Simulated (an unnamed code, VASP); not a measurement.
TaN: VASP beside the unnamed code

INCAR

```
  PREC = Accurate
  ENCUT = 520
  EDIFF = 1E-7
  ISMEAR = 0
  SIGMA = 0.15
  LREAL = F
  LASPH = T
  NELM = 80
  ALGO = Normal
  ISIF = 2
  LWAVE = F
  LCHARG = F
  GGA = PE
  NBANDS = 24
```

The input KPOINTS:

```
regular mesh
0
Gamma
  15 15 8
```

POSCAR

```
TaN
1.0
    3.3883429797      0.0000000000      0.0000000000
   -1.6941714899      2.9343910972      0.0000000000
    0.0000000000      0.0000000000      5.1872384312
Ta N
2 2
Direct
    0.3333333333      0.6666666667      0.0304880884
    0.6666666667      0.3333333333      0.5304880884
    0.3333333333      0.6666666667      0.3545119116
    0.6666666667      0.3333333333      0.8545119116
```

Input for the unnamed code:

```yaml
crystal:
  lattice:
    - [3.3883429797, 0.0, 0.0]
    - [-1.6941714899, 2.9343910972, 0.0]
    - [0.0, 0.0, 5.1872384312]
  atoms:
    - { symbol: Ta, position: [0.3333333333, 0.6666666667, 0.0304880884] }
    - { symbol: Ta, position: [0.6666666667, 0.3333333333, 0.5304880884] }
    - { symbol: "N", position: [0.3333333333, 0.6666666667, 0.3545119116] }
    - { symbol: "N", position: [0.6666666667, 0.3333333333, 0.8545119116] }
basis:
  ecutwfc: 520.0
kpoints:
  mp_grid: { grid: [15, 15, 8] }
hamiltonian:
  xc: pbe
  pseudopotentials: { kind: paw, paw: { folder: soft_1 } }
scf:
  occupations: { method: gaussian, width: 0.15 }
output:
  forces: true
  stress: true
  eigenvalues: true
```

Change from the starting cell: strain +e along x and -e along y +0.0000, strain +e along z and -e/2 along x and y -0.1500.

Alike in both runs: task single point; functional PBE; k mesh 15 × 15 × 8; occupations gaussian, width 0.15 eV; no spin polarisation.

|  | VASP | unnamed code |
| --- | --- | --- |
| version | VASP 6.6.1 | unnamed code |
| potentials or method | VASP PAW PBE potentials, release 64 (Ta_pv, N) | scalar-relativistic, plane waves, PAW |
| plane-wave cutoff (eV) | 520 | 520 |
| valence electrons in the cell | 32 | 36 |

The unnamed code gave:

```
gap on the k mesh at the Fermi level (eV)                     : none
pressure (GPa)                                                : 37.5
traceless stress, the component that is largest in VASP (GPa) : 84.43
rms of the force components (eV/Å)                            : 5.736
```

Q: Which values does VASP return?

A: gap on the k mesh at the Fermi level (eV): none; pressure (GPa): 39.3; traceless stress, the component that is largest in VASP (GPa): 87.37; rms of the force components (eV/Å): 5.961.

Atom by atom the forces differ by 0.226 eV/Å (rms over components). A gap of «none» marks a metal or a gap that the smearing closes. Both programs put the cell under a high pressure, so it lies far from rest at this level. With one functional, cell and mesh, what is left measures potentials, basis and numerics. VASP's potentials hold 32 valence electrons a cell and the unnamed code's 36, so a difference there can come from the potentials and not from the codes.

Spin-orbit coupling is off throughout.

Time and hardware:

- unnamed code: 17 s of wall time on 2 threads of an Arm Neoverse N1, started by `dft run input.yaml --threads 2 --pin off --max-ram 4096MiB --backend cpu --events-out ev --progress --plain --runs-dir out`.

Each run was timed once on a host shared with other jobs, which can slow it. A run may also have computed things that aren't shown. The unnamed code was a development build. These times show the scale of the cost.
